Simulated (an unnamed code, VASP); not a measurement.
**WSe2: VASP beside the unnamed code**

```xyz
3
Lattice="3.2197 0.0000 0.0000 -1.6098 2.7883 0.0000 0.0000 0.0000 24.7600" Properties=species:S:1:pos:R:3 pbc="T T T"
Se    1.6098    0.9294    7.3057
Se    1.6098    0.9294   10.6848
W     0.0000    1.8589    8.9954
```

Alike in both runs: task single point; functional PBEsol; dispersion D4; k mesh 12 × 12 × 1; occupations gaussian, width 0.04 eV; no spin polarisation.

|  | VASP | unnamed code |
| --- | --- | --- |
| version | VASP 6.6.1 | unnamed code |
| potentials or method | VASP PAW PBE potentials, release 64 (Se, W_sv), cutoff 400 eV | scalar-relativistic, plane waves, PAW |
| valence electrons in the cell | 26 | 46 |

VASP gave:

```
gap on the k mesh at the Fermi level (eV) : 1.61
least direct gap on the mesh (eV)         : 1.91
rms of the force components (eV/Å)        : 0.032
```

Q: Estimate the unnamed code's values.

A: gap on the k mesh at the Fermi level (eV): 1.61; least direct gap on the mesh (eV): 1.91; rms of the force components (eV/Å): 0.003.

VASP's potentials were made for PBE, not for PBEsol, and the unnamed code warns of the same on its side. VASP's potentials hold 26 valence electrons a cell and the unnamed code's 46, so a difference there can come from the potentials and not from the codes.

Neither program's run includes spin-orbit coupling.

Run times:

|  | VASP | unnamed code |
| --- | --- | --- |
| wall time | not given | 4.2 s |
| run on | 1 core | 2 threads |
| processor | Intel Xeon 6975P-C | Intel Xeon 6975P-C (Granite Rapids) |
| launch command | `mpirun -np 1 vasp_std > vasp.out` | `dft run input.yaml --threads 2 --pin off --max-ram 5120MiB --backend cpu --events-out ev --progress --plain --runs-dir out` |

Each time is that of a single run on a shared host, so it is rough. A time includes anything else that the run computed. The unnamed code was a development build. These times show the scale of the cost.
